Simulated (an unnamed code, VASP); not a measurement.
Ca: VASP beside the unnamed code

File INCAR:

```
SYSTEM = Ca
ALGO = Normal
EDIFF = 1E-6
ENCUT = 520
GGA = PE
ISIF = 2
ISMEAR = -1
LASPH = .True.
LCHARG = .False.
LREAL = .False.
LWAVE = .False.
NBANDS = 17
NELM = 80
PREC = Accurate
SIGMA = 0.1
```

The input KPOINTS:

```
k-points
0
Gamma
  11 11 6
  0 0 0
```

Contents of POSCAR:

```
Ca
1.0
    4.0075367807      0.0000000000      0.0000000000
   -2.0037683903      3.4706286586      0.0000000000
    0.0000000000      0.0000000000      6.5883294958
Ca
2
Direct
    0.3333333333      0.6666666667      0.2500000000
    0.6666666667      0.3333333333      0.7500000000
```

Input for the unnamed code:

```yaml
crystal:
  lattice:
    - [4.0075367807, 0.0, 0.0]
    - [-2.0037683903, 3.4706286586, 0.0]
    - [0.0, 0.0, 6.5883294958]
  atoms:
    - { symbol: Ca, position: [0.3333333333, 0.6666666667, 0.25] }
    - { symbol: Ca, position: [0.6666666667, 0.3333333333, 0.75] }
hamiltonian:
  xc: pbe
  pseudopotentials:
    kind: paw
    paw:
      Ca: "pseudopotentials/Ca.paw"
basis:
  ecutwfc: 420
  fft_grid_basis: typed
kpoints:
  mp_grid: { grid: [11, 11, 6], shift: [0, 0, 0] }
magnetization:
  spin_polarized: false
scf:
  occupations: { method: fermi_dirac, width: 0.1 }
  lower_state_search: "off"
output:
  stress: true
```

Alike in both runs: task single point; functional PBE; k mesh 11 × 11 × 6; occupations fermi-dirac, width 0.1 eV; no spin polarisation.

|  | VASP | unnamed code |
| --- | --- | --- |
| version | VASP 6.6.1 | unnamed code |
| potentials or method | VASP PAW PBE potentials, release 64 (Ca_sv) | plane waves (420 eV) with PAW, scalar-relativistic |
| plane-wave cutoff (eV) | 520 | 420 |
| valence electrons in the cell | 20 | 20 |

|  | VASP | unnamed code | unnamed code less VASP |
| --- | --- | --- | --- |
| pressure (GPa) | -1.2 | -1.2 | -0.01 |
| traceless stress, the component that is largest in VASP (GPa) | -0.09 | -0.09 | -0.001 |

The functional is the same, so the differences come from potentials, cutoffs and numerics.

Cost of the runs:

- unnamed code: 6.3 s of wall time on 1 thread of an Intel Xeon Platinum 8259CL (Skylake/Cascade Lake), started by `dft run input.yaml --threads 1 --pin off --max-ram 3584MiB --backend cpu --events-out ev --progress --plain --runs-dir out`.

Each time is that of a single run on a host shared with other jobs, which can slow it. A run may also have computed things that aren't shown. The unnamed code was a development build. These times show the scale of the cost.
